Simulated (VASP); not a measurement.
Here is a VASP 6.6.1 calculation.

The input INCAR:

```
  PREC = Accurate
  ENCUT = 400
  EDIFF = 1E-8
  ISMEAR = -1
  SIGMA = 0.03
  LREAL = F
  LASPH = T
  NELM = 120
  ALGO = Normal
  ISIF = 2
  LWAVE = F
  LCHARG = F
  GGA = PS
  LEFG = T
  NBANDS = 18
  GGA_COMPAT = F
```

KPOINTS

```
Automatic mesh
0
Gamma
  14 14 8
```

Contents of POSCAR:

```
Au
1.0
    2.8999984104      0.0000000000      0.0000000000
   -1.4499992052      2.5114722944      0.0000000000
    0.0000000000      0.0000000000      5.0264000000
Au
2
Direct
    0.3333333333      0.6666666667      0.7500000000
    0.6666666667      0.3333333333      0.2500000000
```

Potentials or basis: VASP PAW PBE potentials, release 64 (Au).

Launch:

```sh
$ cat potpaw_PBE.64/Au/POTCAR > POTCAR
$ mpirun -np 1 vasp_std > vasp.out
```

Question: What does it give for the band gap on the k mesh?

Answer: Zero (bands 11 and 12 overlap by 6.21 eV).

Question: What does it give for the pressure?

Answer: -9.7 GPa.

Stress tensor (GPa, compression positive):
```
 -9.46   0.00   0.00
  0.00  -9.46   0.00
  0.00   0.00 -10.30
```

Caveat: the cell differs from its parent crystal (zz strain of +3 %); the cell stands under tension; without QUAD_EFG the Cq values of the log hold for a quadrupole moment of 1 mb, not for the nuclei; the PAW data sets were made with another functional, which shifts forces and pressure a little; spin-orbit coupling is left out, which moves the levels of the heavy elements.

The VASP run behind this (2 atoms in its input) took 37 s (wall time) on one MPI rank of Intel Xeon 8481C. The host was shared, so the time is rough.
